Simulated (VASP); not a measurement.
Wanted: the native input for a VASP 6.6.1 run.

| Item | Value |
| --- | --- |
| Task | single point |
| Functional | PBE |
| Potentials or basis | VASP PAW PBE potentials, release 64 (Zr_sv, Ti_sv) |
| Cutoff | 400 eV |
| k mesh | 1 × 1 × 1, shifted |
| Occupations | fermi-dirac, width 0.05 eV |
| Spin | no spin polarisation |
| Dipole correction | no |
| Further INCAR settings | LREAL = Auto; ALGO = Normal; EDIFF = 1e-06; NBANDS = 162; ISYM = -1 |

The structure of Zr5Ti3 lies in POSCAR:

```
Zr5Ti3
1.0
    8.0883500000     -0.0717440000      0.2860350000
   -0.0717440000      7.8939330000     -0.0068350000
    0.2860350000     -0.0068350000      8.1197920000
Zr Ti
15 9
Direct
    0.7641045587      0.1175723386      0.3636058608
    0.0363290882      0.4554802573      0.8149582916
    0.8323793189      0.7905745162      0.7729393756
    0.2616450049      0.1206603812      0.8347484868
    0.1118787255      0.0857908097      0.2124763970
    0.5952802017      0.7970362307      0.5145312553
    0.4922003420      0.0625874480      0.1089539314
    0.9436746538      0.4463420274      0.2137622205
    0.0276415304      0.1034885655      0.5793252954
    0.1208944985      0.7792124309      0.9849696715
    0.6528114720      0.4280716850      0.9871096379
    0.2885470820      0.4337556610      0.0828974628
    0.4119877175      0.4615156878      0.7084522058
    0.7932015204      0.4315686617      0.6022897354
    0.4169436381      0.1446225952      0.4694765607
    0.4743548634      0.7742368393      0.9046993834
    0.2116054697      0.7842732606      0.6178712382
    0.9721302416      0.7454285609      0.4154505104
    0.8615586825      0.1433317421     -0.0288949847
    0.1886074809      0.4418548990      0.4477707973
    0.3361044240      0.7700103140      0.2593053358
    0.7469073489      0.7772800087      0.1409202434
    0.5754303159      0.4697647492      0.3429091080
    0.6261012040      0.1047165988      0.7477410604
```

One way to write it, as run:

INCAR

```
PREC     = Accurate       # precision mode
ENCUT    = 400            # plane-wave cutoff, eV
EDIFF    = 1E-6           # SCF threshold, eV
ISMEAR   = -1             # smearing method
SIGMA    = 0.05           # smearing width, eV
LREAL    = Auto         
LASPH    = T              # aspherical terms in the spheres
NELM     = 120            # most SCF steps
ALGO     = Normal         # electronic algorithm
ISIF     = 2              # what is computed and relaxed
LWAVE    = F              # write WAVECAR
LCHARG   = F              # write CHGCAR
GGA      = PE             # functional
NBANDS   = 162            # bands
ISYM     = -1           
GGA_COMPAT= F
```

KPOINTS

```
explicit points
1
Reciprocal
  0.25000000   0.25000000   0.25000000 1
```

Potentials or basis: VASP PAW PBE potentials, release 64 (Zr_sv, Ti_sv).

Launch:

```bash
$ cat potpaw_PBE.64/Zr_sv/POTCAR potpaw_PBE.64/Ti_sv/POTCAR > POTCAR
$ mpirun -np 1 vasp_std > vasp.out
```

It gave:

```yaml
Pressure: -2.2 GPa
Largest_force: 1.010 eV/Å
```

Caveat: the atoms stand as in a frame of molecular dynamics.

It took 2.7 min on 1 thread of Intel(R) Xeon(R) 6975P-C (Granite Rapids), with other jobs on the host, peak memory 0.4 GiB.
